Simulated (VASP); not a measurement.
Here is a VASP 6.6.1 calculation.

File INCAR:

```
SYSTEM = GaP
PREC     = Accurate       ! precision mode
ENCUT    = 500            ! plane-wave cutoff, eV
EDIFF    = 1E-6           ! SCF threshold, eV
ISMEAR   = 0              ! smearing method
SIGMA    = 0.01           ! smearing width, eV
LREAL    = .FALSE.        ! projectors in reciprocal space
LASPH    = .TRUE.         ! aspherical terms in the spheres
NELM     = 120            ! most SCF steps
ALGO     = Normal         ! electronic algorithm
ISIF     = 2              ! what is computed and relaxed
LWAVE    = .FALSE.        ! write WAVECAR
LCHARG   = .TRUE.         ! write CHGCAR
GGA      = PS             ! functional
LELF     = .TRUE.         ! ELF
LVHAR    = .TRUE.       
NBANDS   = 16             ! bands
GGA_COMPAT= .FALSE.
```

Contents of KPOINTS:

```
Automatic mesh
0
G
  6 6 6
  0 0 0
```

File POSCAR:

```
GaP
1.0
   -0.0262465175      2.7201705870      2.7201705870
    2.7201705870     -0.0262465175      2.7201705870
    2.7201705870      2.7201705870     -0.0262465175
Ga P
1 1
Direct
   -0.0006554111     -0.0006554111     -0.0006554111
    0.2506554111      0.2506554111      0.2506554111
```

Potentials or basis: VASP PAW PBE potentials, release 64 (Ga_d, P).

Launch:

```bash
$ cat potpaw_PBE.64/Ga_d/POTCAR potpaw_PBE.64/P/POTCAR > POTCAR
$ mpirun -np 1 vasp_std > vasp.out
```

Question: What does it give for the band gap on the k mesh?

Answer: 1.34 eV, indirect (least direct gap 1.60 eV).

Question: Predict the pressure.

Answer: -1.3 GPa.

Stress tensor (GPa, compression positive):
```
-1.33  0.63  0.63
 0.63 -1.33  0.63
 0.63  0.63 -1.33
```

Caveat: the PAW data sets were made with another functional, which shifts forces and pressure a little. A k mesh can miss the band edges.

Run time: the PBEsol single point behind this (2 atoms in its input) took 33 s (wall time) on one MPI rank of Intel Xeon 8259CL. The host was shared with other jobs, which can slow a run.
